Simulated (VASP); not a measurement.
# AlN (P1) in VASP: settings compared, part 2 of 2

VASP 6.6.1.

### 3 Single point, PBE

Contents of INCAR:

```
PREC = Accurate
ENCUT = 600
EDIFF = 1E-6
ISMEAR = 0
SIGMA = 0.01
LREAL = Auto
LASPH = T
NELM = 120
ALGO = Normal
ISIF = 2
LWAVE = F
LCHARG = F
GGA = PE
NBANDS = 186
GGA_COMPAT = F
KPAR = 4
```

Contents of KPOINTS:

```
Automatic mesh
0
Gamma
  3 3 2
```

Contents of POSCAR:

```
AlN
1.0
    9.3857640000      0.0000000000      0.0000000000
   -4.6928820000      8.1283110000      0.0000000000
    0.0000000000      0.0000000000     10.0339100000
Al N
36 36
Direct
    0.2226260000      0.1164380000      0.2459310000
    0.1153400000      0.2211180000      0.4986010000
    0.2247280000      0.1069610000      0.7481810000
    0.1092440000      0.2165440000      0.9936300000
    0.2218840000      0.4454590000      0.2526380000
    0.1075050000      0.5538520000      0.4916100000
    0.2236200000      0.4431130000      0.7514750000
    0.1133590000      0.5600110000      0.9987250000
    0.2142550000      0.7731160000      0.2458440000
    0.1021920000      0.8969960000      0.4900430000
    0.2215610000      0.7749180000      0.7521970000
    0.1062630000      0.8885530000      1.0010520000
    0.5535700000      0.1181290000      0.2504790000
    0.4435260000      0.2212500000      0.4988470000
    0.5549310000      0.1126980000      0.7488280000
    0.4438130000      0.2236390000      1.0035040000
    0.5588620000      0.4419340000      0.2449620000
    0.4457160000      0.5520090000      0.4954280000
    0.5558360000      0.4480410000      0.7544340000
    0.4437250000      0.5549380000      0.9994620000
    0.5522290000      0.7743520000      0.2480460000
    0.4408560000      0.8870250000      0.4933560000
    0.5524290000      0.7757190000      0.7473780000
    0.4472290000      0.8849850000      1.0035730000
    0.8877760000      0.1139220000      0.2506200000
    0.7748080000      0.2239690000      0.5035790000
    0.8904870000      0.1090650000      0.7466490000
    0.7830610000      0.2257220000      0.9967540000
    0.8902850000      0.4475930000      0.2516540000
    0.7720600000      0.5569130000      0.4962010000
    0.8850590000      0.4465570000      0.7516820000
    0.7765900000      0.5657610000      0.9999230000
    0.8886610000      0.7696670000      0.2471360000
    0.7733730000      0.8879440000      0.5031760000
    0.8942790000      0.7740450000      0.7571820000
    0.7735980000      0.8934050000      0.9965610000
    0.2303190000      0.1117820000      0.4401850000
    0.1142200000      0.2270250000      0.1902340000
    0.2152890000      0.1100940000      0.9396690000
    0.1097460000      0.2225170000      0.6850320000
    0.2200760000      0.4350830000      0.4346980000
    0.1158050000      0.5461730000      0.1935400000
    0.2196980000      0.4418680000      0.9364240000
    0.1109200000      0.5522070000      0.6946160000
    0.2210150000      0.7755390000      0.4469580000
    0.1026500000      0.8934570000      0.1874410000
    0.2300650000      0.7675270000      0.9464360000
    0.1151510000      0.8868280000      0.6915720000
    0.5548030000      0.1073650000      0.4485620000
    0.4363000000      0.2068550000      0.1898670000
    0.5536460000      0.1095220000      0.9480920000
    0.4467030000      0.2180230000      0.6996210000
    0.5500320000      0.4422870000      0.4447720000
    0.4425970000      0.5493790000      0.1930230000
    0.5507200000      0.4472950000      0.9458270000
    0.4451850000      0.5545440000      0.6893200000
    0.5570480000      0.7779870000      0.4357620000
    0.4346500000      0.8888560000      0.1947570000
    0.5542640000      0.7817190000      0.9404860000
    0.4434580000      0.8825890000      0.6876170000
    0.8882560000      0.1092400000      0.4387870000
    0.7812320000      0.2245170000      0.1866500000
    0.8892270000      0.1132480000      0.9378070000
    0.7772640000      0.2250640000      0.6832240000
    0.8913180000      0.4470210000      0.4412190000
    0.7745160000      0.5530370000      0.1937610000
    0.8980370000      0.4358520000      0.9314120000
    0.7819620000      0.5582670000      0.6891120000
    0.8891150000      0.7793620000      0.4375730000
    0.7759240000      0.8893670000      0.1892310000
    0.8959130000      0.7783590000      0.9419440000
    0.7809510000      0.8861830000      0.6862030000
```

Potentials or basis: VASP PAW PBE potentials, release 64 (Al, N).

The run is started by

```
$ cat potpaw_PBE.64/Al/POTCAR potpaw_PBE.64/N/POTCAR > POTCAR
$ mpirun -np 4 vasp_std > vasp.out
```

OUTCAR:

```text
PREC = Accurate
   ENCUT = 600
   EDIFF = 1E-6
   ISMEAR = 0
   LREAL = Auto
   LASPH = T
   NELM = 120
   ISIF = 2
   GGA = PE

 ion  position               nearest neighbor table
   1  0.223  0.116  0.246-  50 1.83  38 1.87  46 1.91  37 1.95  16 3.02  10 3.03   2 3.07   4 3.07
                            12 3.08   5 3.09  13 3.10  17 3.11  14 3.11  25 3.13   9 3.18  33 3.20
   2  0.115  0.221  0.499-  41 1.85  40 1.87  37 1.92  61 1.94  10 2.98   1 3.07   5 3.07  14 3.08
                            27 3.09   3 3.09  25 3.10  18 3.10   7 3.11   6 3.16  34 3.17  26 3.21
[... 2020 lines left out ...]
  in kB       17.2464378     15.9084091      3.8117461      5.5674522     -4.8405686      5.4339432
  external PRESSURE =      12.3221977 kB  Pullay stress =       0.0000000 kB

 VOLUME and BASIS-vectors are now :
 -----------------------------------------------------------------------------
  energy-cutoff  :      600.00
  volume of cell :      765.49
      direct lattice vectors                 reciprocal lattice vectors
     9.385764000  0.000000000  0.000000000     0.106544337  0.061513394  0.000000000
    -4.692882000  8.128311000  0.000000000     0.000000000  0.123026789  0.000000000
     0.000000000  0.000000000 10.033910000     0.000000000  0.000000000  0.099662046

 POSITION                                       TOTAL-FORCE (eV/Angst)
 -----------------------------------------------------------------------------------
      1.54309      0.94644      2.46765        -0.680693     -0.636076      0.555752
      0.04487      1.79732      5.00292        -0.867321     -0.246645     -0.263494
      1.60729      0.86941      7.50718        -0.813180      0.290506      0.123568
      0.00912      1.76014      9.96999        -0.837208      1.404348      1.080474
     -0.00794      3.62083      2.53495         1.295088     -1.091959     -0.541668
     -1.59015      4.50188      4.93277         1.131467      0.066884      1.905819
[... 64 lines left out ...]
      4.75608      6.32674      9.45138        -1.677445     -0.052261      0.009533
      3.17107      7.20317      6.88530        -0.157028     -0.251463      1.590845
 -----------------------------------------------------------------------------------
    total drift:                                0.006909     -0.012916      0.009582

  FREE ENERGIE OF THE ION-ELECTRON SYSTEM (eV)
  ---------------------------------------------------
  free  energy   TOTEN  =      -532.4680216447 eV

  energy  without entropy=     -532.4680216447  energy(sigma->0) =     -532.46802164
```

stdout:

```text
POSCAR found type information on POSCAR AlN
 POSCAR found :  2 types and      72 ions
 scaLAPACK will be used
 LDA part: xc-table for (Slater+PW92), standard interpolation
 POSCAR, INCAR and KPOINTS ok, starting setup
 FFT: planning ... GRIDC
 FFT: planning ... GRID_SOFT
 FFT: planning ... GRID
 WAVECAR not read
 entering main loop
```

Wall time 28 min (4 MPI ranks of Intel Xeon Platinum 8259CL at 2.50GHz (Skylake/Cascade Lake), shared host); peak memory 1.7 GiB.

Results:

```yaml
Free_energy: -532.4680 eV
Pressure: 1.2 GPa
Largest_force: 3.327 eV/Å
Band_gap_on_the_k_mesh: 3.77 eV
```

Forces on the atoms (eV/Å):
```
Al  -0.681 -0.636  0.556
Al  -0.867 -0.247 -0.263
Al  -0.813  0.291  0.124
Al  -0.837  1.404  1.080
Al   1.295 -1.092 -0.542
Al   1.131  0.067  1.906
Al  -0.646  0.056 -0.731
Al   0.803 -2.378  0.266
Al   0.282  0.438  0.857
Al   2.418 -1.404  1.709
Al   0.731 -0.401 -0.541
Al   1.902  0.543 -0.169
Al   2.024 -1.735  0.449
Al   0.797 -0.130  1.189
Al   1.246 -1.212  0.535
Al  -0.037 -0.866 -0.930
Al  -1.552 -0.712  0.926
Al  -1.507  0.764  0.518
Al   0.360 -0.528 -0.697
Al  -1.453  0.268  0.430
Al  -0.061  0.541 -0.011
Al   0.447 -0.508  0.957
Al   0.352  0.255 -0.086
Al  -0.985  1.099  0.428
Al   0.583 -0.392 -0.159
Al   0.955 -0.224 -1.204
Al  -0.592  0.450 -0.388
Al  -0.610 -0.705  0.373
Al   0.833 -1.043 -0.215
Al   1.059  0.119  0.737
Al   1.530 -0.480 -1.460
Al   1.040 -1.964  0.030
Al  -1.751  1.770  0.492
Al   0.303  0.278 -1.296
Al  -0.379  0.736 -1.819
Al   0.705 -0.029  0.730
N   -1.188  0.289 -0.668
N   -0.280 -0.670 -0.523
N    1.592 -0.469 -0.098
N    0.980 -0.399  0.740
N   -0.148  1.256  1.207
N   -2.645  1.695 -0.819
N    0.690  0.075  0.950
N   -0.301  0.139 -1.004
N   -1.247  0.330 -1.790
N    1.320 -0.809  0.488
N   -2.023  2.291 -0.718
N   -0.811  0.160 -0.213
N   -0.514  1.085 -1.520
N   -0.498  2.658 -0.051
N    0.216  0.342 -0.975
N   -1.106  1.364 -1.166
N    1.351 -0.431 -1.337
N    0.267  0.509 -0.580
N    1.439 -0.135 -0.304
N    0.147 -0.125 -0.064
N   -0.281 -0.567  0.574
N    1.240 -0.011 -0.139
N    1.146 -1.044 -0.350
N   -0.347  0.899  0.250
N   -0.066  0.281  0.498
N   -0.942  0.298  0.629
N    0.141 -0.685 -0.401
N    0.142 -0.415  2.044
N   -1.377 -0.403 -0.572
N    0.840 -0.066 -1.041
N   -2.125  1.702  1.913
N   -1.081 -0.238  0.386
N   -0.915 -0.617 -0.293
N    0.191 -0.379 -0.435
N   -1.677 -0.052  0.010
N   -0.157 -0.251  1.591
```

Stress tensor (GPa, compression positive):
```
 1.72  0.56  0.54
 0.56  1.59 -0.48
 0.54 -0.48  0.38
```

Caveat: forces of over 1 eV/Å act on the atoms, so gaps and moduli don't describe the material at rest.
